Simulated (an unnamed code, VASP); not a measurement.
**One calculation of Ca, two programs**

Contents of INCAR:

```
PREC = Accurate
ENCUT = 520
EDIFF = 1E-6
ISMEAR = 0
SIGMA = 0.1
LREAL = F
LASPH = T
NELM = 80
ALGO = Normal
ISIF = 2
LWAVE = F
LCHARG = F
LDIPOL = T
IDIPOL = 3
DIPOL = 0.5 0.5 0.500
GGA = PS
NBANDS = 50
```

KPOINTS

```
Automatic mesh
0
Gamma
  9 6 1
```

POSCAR

```
Ca
1.0
    3.8536567445      0.0000000000      0.0000000000
    0.0000000000      6.3401854572      0.0000000000
    0.0000000000      0.0000000000     27.2370036734
Ca
8
Direct
    0.0000000000      0.2500000000      0.2753606854
    0.0000000000      0.7500000000      0.3570477089
    0.5000000000      0.2500000000      0.3978912206
    0.5000000000      0.7500000000      0.4795782441
    0.0000000000      0.2500000000      0.5204217559
    0.0000000000      0.7500000000      0.6021087794
    0.5000000000      0.2500000000      0.6429522911
    0.5000000000      0.7500000000      0.7246393146
```

Input for the unnamed code:

```yaml
crystal:
  lattice:
    - [3.8536567445, 0.0, 0.0]
    - [0.0, 6.3401854572, 0.0]
    - [0.0, 0.0, 27.2370036734]
  atoms:
    - { symbol: Ca, position: [0.0, 0.25, 0.2753606854] }
    - { symbol: Ca, position: [0.0, 0.75, 0.3570477089] }
    - { symbol: Ca, position: [0.5, 0.25, 0.3978912206] }
    - { symbol: Ca, position: [0.5, 0.75, 0.4795782441] }
    - { symbol: Ca, position: [0.0, 0.25, 0.5204217559] }
    - { symbol: Ca, position: [0.0, 0.75, 0.6021087794] }
    - { symbol: Ca, position: [0.5, 0.25, 0.6429522911] }
    - { symbol: Ca, position: [0.5, 0.75, 0.7246393146] }
basis:
  ecutwfc: 420
kpoints:
  mp_grid: { grid: [9, 6, 1] }
hamiltonian:
  xc: pbesol
scf:
  occupations: { method: gaussian, width: 0.1 }
output:
  forces: true
  stress: true
  eigenvalues: true
efield:
  axis: 3
  dipole_correction: true
```

Alike in both runs: task single point; functional PBEsol; k mesh 9 × 6 × 1; occupations gaussian, width 0.1 eV; no spin polarisation.

|  | VASP | unnamed code |
| --- | --- | --- |
| version | VASP 6.6.1 | unnamed code |
| potentials or method | VASP PAW PBE potentials, release 64 (Ca_sv) | scalar-relativistic, plane waves, PAW |
| plane-wave cutoff (eV) | 520 | 420 |
| valence electrons in the cell | 80 | 80 |

```csv
,VASP,unnamed code,unnamed code less VASP
gap on the k mesh at the Fermi level (eV),none,none,-
rms of the force components (eV/Å),0.066,0.067,+0.0010
```

VASP's potentials were made for PBE, not for PBEsol. Atom by atom the forces differ by 0.002 eV/Å (rms over components). A gap of «none» marks a metal or a gap that the smearing closes. The unnamed code's warnings: vacuum density over bound.
